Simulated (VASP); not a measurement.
# AsP (R3m) in VASP: single point with LDA

Aim: the single point of AsP with LDA.

All numbers are computed with VASP 6.6.1; they aren't measurements. Logs are shortened: lines on timing, memory, paths and dates and some standing lists are left out, and cuts for length are marked.

### 1 The cell of the first run

Symmetry: R3m, No. 160, trigonal system. The conventional cell has a = 3.685 Å, b = 3.685 Å, c = 9.979 Å, α = 90.00°, β = 90.00°, γ = 120.00°. Within 3.2 Å of P (site symmetry 3m) lie 6 As at 2.45 to 3.00 Å. As (site symmetry 3m) has 6 P at 2.45 to 3.00 Å within 3.2 Å.

### 2 Single point, LDA

Contents of INCAR:

```
PREC = Accurate ; ENCUT = 500
EDIFF = 1E-6 ; ISMEAR = 0
SIGMA = 0.01 ; LREAL = False
LASPH = True ; NELM = 120
ALGO = Normal ; ISIF = 2
LWAVE = False ; LCHARG = False
NBANDS = 12 ; GGA_COMPAT = False
```

Contents of KPOINTS:

```
regular mesh
0
Gamma
  4 4 4
```

Contents of POSCAR:

```
AsP
1.0
    1.8426320000      1.0638440000      3.3262750000
   -1.8426320000      1.0638440000      3.3262750000
    0.0000000000     -2.1276880000      3.3262750000
P As
1 1
Direct
    0.7725230000      0.7725230000      0.7725230000
    0.2274770000      0.2274770000      0.2274770000
```

Potentials or basis: VASP PAW LDA potentials, release 64 (P, As).

Started as:

```
> cat potpaw_LDA.64/P/POTCAR potpaw_LDA.64/As/POTCAR > POTCAR
> mpirun -np 1 vasp_std > vasp.out
```

OUTCAR:

```text
PREC = Accurate
   ENCUT = 500
   EDIFF = 1E-6
   ISMEAR = 0
   LREAL = False
   LASPH = True
   NELM = 120
   ISIF = 2

 ion  position               nearest neighbor table
   1  0.773  0.773  0.773-   2 2.45   2 2.45   2 2.45
   2  0.227  0.227  0.227-   1 2.45   1 2.45   1 2.45

  LATTYP: Found a trigonal (rhomboedric) cell.
 ALAT       =     3.9485645644
 COS(alpha) =     0.5644593185

  Lattice vectors:

 A1 = (   1.8426320000,   1.0638440000,   3.3262750000)
 A2 = (  -1.8426320000,   1.0638440000,   3.3262750000)
 A3 = (   0.0000000000,  -2.1276880000,   3.3262750000)

Analysis of symmetry for initial positions (statically):
=====================================================================
 Subroutine PRICEL returns:
 Original cell was already a primitive cell.

 Routine SETGRP: Setting up the symmetry group for a
 trigonal (rhombohedral) supercell.

 Subroutine GETGRP returns: Found  6 space group operations
 (whereof  6 operations were pure point group operations)
 out of a pool of 12 trial point group operations.

The static configuration has the point symmetry C_3v.

Analysis of symmetry for dynamics (positions and initial velocities):
=====================================================================
 Subroutine PRICEL returns:
 Original cell was already a primitive cell.

 Routine SETGRP: Setting up the symmetry group for a
 trigonal (rhombohedral) supercell.

 Subroutine GETGRP returns: Found  6 space group operations
 (whereof  6 operations were pure point group operations)
 out of a pool of 12 trial point group operations.

The dynamic configuration has the point symmetry C_3v.

 Subroutine INISYM returns: Found  6 space group operations
 (whereof  6 operations are pure point group operations),
 and found     1 'primitive' translations

----------------------------------------------------------------------------------------

                                     Primitive cell

  volume of cell :      39.1224

  direct lattice vectors                    reciprocal lattice vectors
     1.842632000  1.063844000  3.326275000     0.271350981  0.156664574  0.100212199
    -1.842632000  1.063844000  3.326275000    -0.271350981  0.156664574  0.100212199
     0.000000000 -2.127688000  3.326275000     0.000000000 -0.313329147  0.100212199

  length of vectors
     3.948564564  3.948564564  3.948564499     0.328964479  0.328964479  0.328964496

  position of ions in fractional coordinates (direct lattice)
     0.772523000  0.772523000  0.772523000
     0.227477000  0.227477000  0.227477000

  ion indices of the primitive-cell ions
   primitive index   ion index
                 1           1
                 2           2

----------------------------------------------------------------------------------------

 KPOINTS: regular mesh

Automatic generation of k-mesh.
 Grid dimensions read from file:
 generate k-points for:    4    4    4

 Generating k-lattice:

  Cartesian coordinates                     Fractional coordinates (reciprocal lattice)
     0.067837745  0.039166143  0.025053050     0.250000000  0.000000000  0.000000000
    -0.067837745  0.039166143  0.025053050     0.000000000  0.250000000  0.000000000
     0.000000000 -0.078332287  0.025053050     0.000000000  0.000000000  0.250000000

  Length of vectors
     0.082241120  0.082241120  0.082241124

  Shift w.r.t. Gamma in fractional coordinates (k-lattice)
     0.000000000  0.000000000  0.000000000

 Subroutine IBZKPT returns following result:
 ===========================================

 Found     13 irreducible k-points:

 Following reciprocal coordinates:
            Coordinates               Weight
  0.000000  0.000000  0.000000      1.000000
  0.250000 -0.000000  0.000000      6.000000
  0.500000 -0.000000  0.000000      3.000000
  0.250000  0.250000  0.000000      6.000000
  0.500000  0.250000  0.000000     12.000000
 -0.250000  0.250000  0.000000      6.000000
  0.500000  0.500000  0.000000      3.000000
  0.250000  0.250000  0.250000      2.000000
  0.500000  0.250000  0.250000      6.000000
 -0.250000  0.250000  0.250000      6.000000
  0.500000  0.500000  0.250000      6.000000
 -0.250000  0.500000  0.250000      6.000000
  0.500000  0.500000  0.500000      1.000000
   k-points           NKPTS =     13   k-points in BZ     NKDIM =     13   number of bands    NBANDS=     12
   number of dos      NEDOS =    301   number of ions     NIONS =      2
   total plane-waves  NPLWV =  27000
   dimension x,y,z NGX =    30 NGY =   30 NGZ =   30
   dimension x,y,z NGXF=    60 NGYF=   60 NGZF=   60
   ions per type =               1   1
   NGX,Y,Z   is equivalent  to a cutoff of  12.63, 12.63, 12.63 a.u.
   NGXF,Y,Z  is equivalent  to a cutoff of  25.26, 25.26, 25.26 a.u.
 SYSTEM =  unknown system
   PREC   = accura    normal or accurate (medium, high low for compatibility)
   ISTART =      0    job   : 0-new  1-cont  2-samecut
   ICHARG =      2    charge: 1-file 2-atom 10-const
   ISPIN  =      1    spin polarized calculation?
   LNONCOLLINEAR =      F non collinear calculations
   LSORBIT =      F    spin-orbit coupling
   LASPH  =      T    aspherical Exc in radial PAW
   ENCUT  =  500.0 eV  36.75 Ry    6.06 a.u.   7.20  7.20  7.20*2*pi/ulx,y,z
   NELM   =    120;   NELMIN=  2; NELMDL= -5     # of ELM steps
   EDIFF  = 0.1E-05   stopping-criterion for ELM
   LREAL  =      F    real-space projection
   EDIFFG = 0.1E-04   stopping-criterion for IOM
   NSW    =      0    number of steps for IOM
   IBRION =     -1    ionic relax: 0-MD 1-quasi-New 2-CG
   NFREE  =      0    steps in history (QN), initial steepest desc. (CG)
   ISIF   =      2    stress and relaxation
   ISYM   =      2    0-nonsym 1-usesym 2-fastsym
   POTIM  = 0.5000    time-step for ionic-motion
   TEBEG  =    0.0;   TEEND  =   0.0 temperature during run
   PSTRESS=    0.0 pullay stress
   NELECT =      10.0000    total number of electrons
   NUPDOWN=      -1.0000    fix difference up-down
   EMIN   =  10.00;   EMAX   =-10.00  energy-range for DOS
   EFERMI =   0.00;   METHOD = LEGACY
   ISMEAR =     0;   SIGMA  =   0.01  broadening in eV -4-tet -1-fermi 0-gaus
   EFERMI_NEDOS =   21; number of points for ismear=-14 and -15
   IALGO  =     38    algorithm
   IMIX   =      4    mixing-type and parameters
     AMIX     =   0.40;   BMIX     =  1.00
     AMIX_MAG =   1.60;   BMIX_MAG =  1.00
  volume/ion in A,a.u.               =      19.56       132.01
  Fermi-wavevector in a.u.,A,eV,Ry     =   1.038962  1.963353 14.686690  1.079441
  Thomas-Fermi vector in A             =   2.173470
   LORBIT       =      0    0 simple, 1 ext, 2 COOP (PROOUT), +10 PAW based schemes
   GGA     = CA    functional components
   LHFCALC =     F    Hartree Fock is set to
   AEXX    =    0.0000 exact exchange contribution
   IVDW    =     0    specifies the selected vdW correction
   LEPSILON=     F    determine dielectric tensor
   LRPA    =     F    only Hartree local field effects (RPA)
 non-spin polarized calculation
 Gauss-broadening in eV      SIGMA  =   0.01
  energy-cutoff  :      500.00
  volume of cell :       39.12
 maximum number of plane-waves:      1003
 NGX is ok and might be reduce to    30
   NGX = 15   NGY = 15   NGZ = 15

 number of electron      10.0000000 magnetization

 number of electron       9.9999999 magnetization

 Free energy of the ion-electron system (eV)
  ---------------------------------------------------
  ext. energy  EPLUGINS =         0.00000000
  ---------------------------------------------------
  free energy    TOTEN  =       -11.38192514 eV

  energy without entropy =      -11.38192514  energy(sigma->0) =      -11.38192514

 E-fermi :   6.0792     XC(G=0): -10.3447

 val. band max:        6.0160941976   @ k =   0.5000  -0.0000   0.0000
 cond. band min:       6.1317481581   @ k =   0.5000  -0.0000   0.0000
 fundamental gap:      0.1156539605
 Fermi energy:         6.0791899631

 k-point     1 :       0.0000    0.0000    0.0000
  band No.  band energies     occupation
      1      -8.7797      2.00000
      2       1.4501      2.00000
      3       3.9002      2.00000
      4       4.1154      2.00000
      5       4.1154      2.00000
      6       8.0732      0.00000
      7       9.2642      0.00000
      8       9.2642      0.00000
      9      12.6973      0.00000
     10      12.6973      0.00000
     11      13.4539      0.00000
     12      14.4585      0.00000

 k-point     2 :       0.2500   -0.0000    0.0000
  band No.  band energies     occupation
      1      -7.9134      2.00000
      2      -1.4014      2.00000
      3       3.6535      2.00000
      4       3.7111      2.00000
      5       5.0056      2.00000
      6       7.6583      0.00000
      7       8.2328      0.00000
      8       8.2919      0.00000
      9      12.2919      0.00000
     10      12.8755      0.00000
     11      13.5060      0.00000
     12      18.4237      0.00000

 k-point     3 :       0.5000   -0.0000    0.0000
  band No.  band energies     occupation
      1      -5.9102      2.00000
      2      -4.6503      2.00000
      3       3.4148      2.00000
      4       3.7020      2.00000
      5       6.0161      2.00000
      6       6.1317      0.00000
      7       6.6686      0.00000
      8       7.3543      0.00000
      9      15.5852      0.00000
     10      15.7708      0.00000
     11      17.5881      0.00000
     12      17.6035      0.00000
[... 121 lines left out ...]
 k-point    12 :      -0.2500    0.5000    0.2500
  band No.  band energies     occupation
      1      -5.3917      2.00000
      2      -3.7525      2.00000
      3       0.2902      2.00000
      4       0.4024      2.00000
      5       5.2328      2.00000
      6       7.5425      0.00000
      7      11.3977      0.00000
      8      11.4385      0.00000
      9      13.5010      0.00000
     10      13.7966      0.00000
     11      18.4547      0.00000
     12      18.7593      0.00000

 k-point    13 :       0.5000    0.5000    0.5000
  band No.  band energies     occupation
      1      -7.1668      2.00000
      2      -3.6788      2.00000
      3       4.3453      2.00000
      4       4.3453      2.00000
      5       5.9070      2.00000
      6       6.7363      0.00000
      7       6.7363      0.00000
      8       8.1643      0.00000
      9      14.7195      0.00000
     10      16.3505      0.00000
     11      16.3505      0.00000
     12      18.0682      0.00000

------------------------ aborting loop because EDIFF is reached ----------------------------------------

  FORCE on cell =-STRESS in cart. coord.  units (eV):
  Direction    XX          YY          ZZ          XY          YZ          ZX
  --------------------------------------------------------------------------------------
  -------------------------------------------------------------------------------------
  Total       -0.9503134     -0.9503133     -1.4110631      0.0000000      0.0000000      0.0000000
  in kB      -38.9180874    -38.9180814    -57.7871220      0.0000000      0.0000000      0.0000000
  external PRESSURE =     -45.2077636 kB  Pullay stress =       0.0000000 kB

 VOLUME and BASIS-vectors are now :
 -----------------------------------------------------------------------------
  energy-cutoff  :      500.00
  volume of cell :       39.12
      direct lattice vectors                 reciprocal lattice vectors
     1.842632000  1.063844000  3.326275000     0.271350981  0.156664574  0.100212199
    -1.842632000  1.063844000  3.326275000    -0.271350981  0.156664574  0.100212199
     0.000000000 -2.127688000  3.326275000     0.000000000 -0.313329147  0.100212199

 POSITION                                       TOTAL-FORCE (eV/Angst)
 -----------------------------------------------------------------------------------
      0.00000      0.00000      7.70887         0.000000      0.000000      0.469615
      0.00000      0.00000      2.26995         0.000000      0.000000     -0.469615
 -----------------------------------------------------------------------------------
    total drift:                                0.000000     -0.000000     -0.000151

  FREE ENERGIE OF THE ION-ELECTRON SYSTEM (eV)
  ---------------------------------------------------
  free  energy   TOTEN  =       -11.3819251432 eV

  energy  without entropy=      -11.3819251432  energy(sigma->0) =      -11.38192514
```

Wall time 3.1 s (1 thread of Intel Xeon 6975P-C (Granite Rapids), shared host); peak memory 0.14 GiB.

Results:

| Property | Result |
| --- | --- |
| Free energy | -11.3819 eV |
| Pressure | -4.5 GPa |
| Largest force | 0.470 eV/Å |
| Band gap on the k mesh | 0.12 eV, direct |

Forces in eV/Å, atoms in the order of the input:
```
P    0.000  0.000  0.470
As   0.000  0.000 -0.470
```

Levels at points of the mesh, in eV from the valence-band top:
```
           k point  band 3  band 4  band 5  band 6  band 7  band 8
(0.00, 0.00, 0.00)   -2.12   -1.90   -1.90    2.06    3.25    3.25
(0.50, 0.00, 0.00)   -2.60   -2.31    0.00    0.12    0.65    1.34
(0.50, 0.50, 0.00)   -5.89   -4.09   -4.07    1.52    5.91    7.18
(0.50, 0.50, 0.50)   -1.67   -1.67   -0.11    0.72    0.72    2.15
```

Caveat: the k points lie up to 0.52 Å⁻¹ apart.
